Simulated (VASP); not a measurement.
A run of VASP 6.6.1 is set up as follows.

INCAR

```
SYSTEM = SnF3
PREC = Accurate
ENCUT = 520
EDIFF = 1E-6
ISMEAR = -1
SIGMA = 0.0388
LREAL = Auto
LASPH = .True.
NELM = 100
ALGO = Normal
ISIF = 2
LWAVE = .False.
LCHARG = .False.
GGA = PS
NBANDS = 84
```

Contents of KPOINTS:

```
Automatic mesh
0
Gamma
  2 2 1
  0.5 0.5 0
```

The input POSCAR:

```
SnF3
1.0
    4.1743223607      4.1743223607      0.0000000000
   -4.1743223607      4.1743223607      0.0000000000
    0.0000000000      0.0000000000      8.3486447214
Sn F
4 12
Direct
    0.0417424638     -0.0174130059      0.0082924837
    0.4676233245      0.5288172089      0.4892803726
   -0.0207143801      0.0329956549      0.5253308946
    0.5147006662      0.4638102506     -0.0240726497
    0.7189430381      0.2278697996      0.5110649863
    0.2391715143      0.6420721182     -0.0773156628
    0.7787265139      0.7798016585      0.5008241624
    0.3816996778      0.1664738465     -0.0651367998
    0.2491738563      0.8486292370      0.5387527138
    0.7914203108      0.2855980916      0.0031414680
    0.1425519997      0.3109632865      0.5635887209
    0.7291509225      0.6946796987      0.0361405965
    0.0371536950      0.0488842218      0.3006187332
    0.5783505181      0.4889010296      0.7486873868
   -0.1033659988      0.0112238577      0.7542086423
    0.4360791627      0.4436032582      0.1927292457
```

Potentials or basis: VASP PAW PBE potentials, release 64 (Sn_d, F).

Command:

```console
$ cat potpaw_PBE.64/Sn_d/POTCAR potpaw_PBE.64/F/POTCAR > POTCAR
$ mpirun -np 1 vasp_std > vasp.out
```

Q: Estimate the pressure.

A: 5.5 GPa.

Q: What does it give for the largest force?

A: 2.465 eV/Å.

Forces on the atoms (eV/Å):
```
Sn  -0.306 -0.460 -0.211
Sn   0.421  0.055  0.178
Sn  -0.206 -0.031  0.892
Sn  -0.104  0.271 -1.308
F   -1.686 -0.376 -0.517
F   -0.293  0.031  0.124
F    0.400 -1.668 -0.398
F   -0.051 -1.288 -0.211
F    1.062  0.240  0.419
F    1.600  0.090  0.261
F    0.003  1.530  0.287
F   -0.751  1.684  0.145
F    0.052  0.221 -1.614
F   -0.108  0.311 -1.252
F    0.432  0.126  0.898
F   -0.464 -0.737  2.306
```

Caveat: the k points lie up to 0.75 Å⁻¹ apart; the atoms stand as in a frame of molecular dynamics; the PAW data sets were made with another functional, which shifts forces and pressure a little.

Timing: the PBEsol single point behind this (16 atoms in its input) needed 41 s of wall time on one MPI rank of Intel Xeon 6975P-C (Granite Rapids). The host was shared, so the time is rough.
